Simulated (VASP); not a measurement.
# MgO2: single point with r2SCAN

The system is MgO2.

```xyz
3
Lattice="1.5646 0.9033 3.3193 -1.5646 0.9033 3.3193 0.0000 -1.8067 3.3193" Properties=species:S:1:pos:R:3 pbc="T T T"
Mg    0.0000    0.0000    0.0000
O     0.0000    0.0000    4.2698
O     0.0000    0.0000    5.6881
```

This cell differs from its parent crystal: strain -0.025 along x and y, -0.050 along z.

```json
{"Program": "VASP 6.6.1", "Task": "single point", "Functional": "r2SCAN", "Potentials or basis": "VASP PAW PBE potentials, release 64 (Mg_sv, O)", "Cutoff": "920 eV", "k mesh": "12 × 12 × 12", "Occupations": "gaussian, width 0.05 eV", "Spin": "no spin polarisation"}
```

The pressure is 13.4 GPa, the largest force is 1.393 eV/Å and the band gap on the k mesh is 4.03 eV (least direct gap 4.05 eV).

Forces on the atoms (eV/Å):
```
Mg   0.000  0.000  0.000
O    0.000  0.000 -1.393
O    0.000  0.000  1.393
```

Stress tensor (GPa, compression positive):
```
 5.35  0.00  0.00
 0.00  5.35  0.00
 0.00  0.00 29.50
```

Levels at points of the mesh, in eV from the valence-band top:
```tsv
k point	band 7	band 8	band 9	band 10	band 11	band 12	band 13	band 14	band 15	band 16
(0.00, 0.00, 0.00)	-8.47	-4.15	-4.15	-1.03	-1.03	5.38	6.44	14.35	15.81	15.81
(0.50, 0.00, 0.00)	-7.35	-7.04	-4.53	-1.48	-1.16	5.80	9.51	11.64	14.31	16.36
(0.50, 0.50, 0.00)	-6.62	-6.32	-5.28	-2.29	-0.15	5.21	8.40	12.15	14.70	15.03
(0.50, 0.50, 0.50)	-5.29	-4.79	-4.79	0.00	0.00	4.05	5.38	11.58	15.42	15.42
```

It took 16 min on 1 thread of Intel(R) Xeon(R) 6975P-C (Granite Rapids) (shared host), peak memory 0.38 GiB.

Caveat: the cell differs from its parent crystal (strain -0.025 along x and y, -0.050 along z); the stress differs along the axes, from 5 to 29 GPa; the PAW data sets were made with another functional, which shifts forces and pressure a little. A k mesh can miss the band edges.
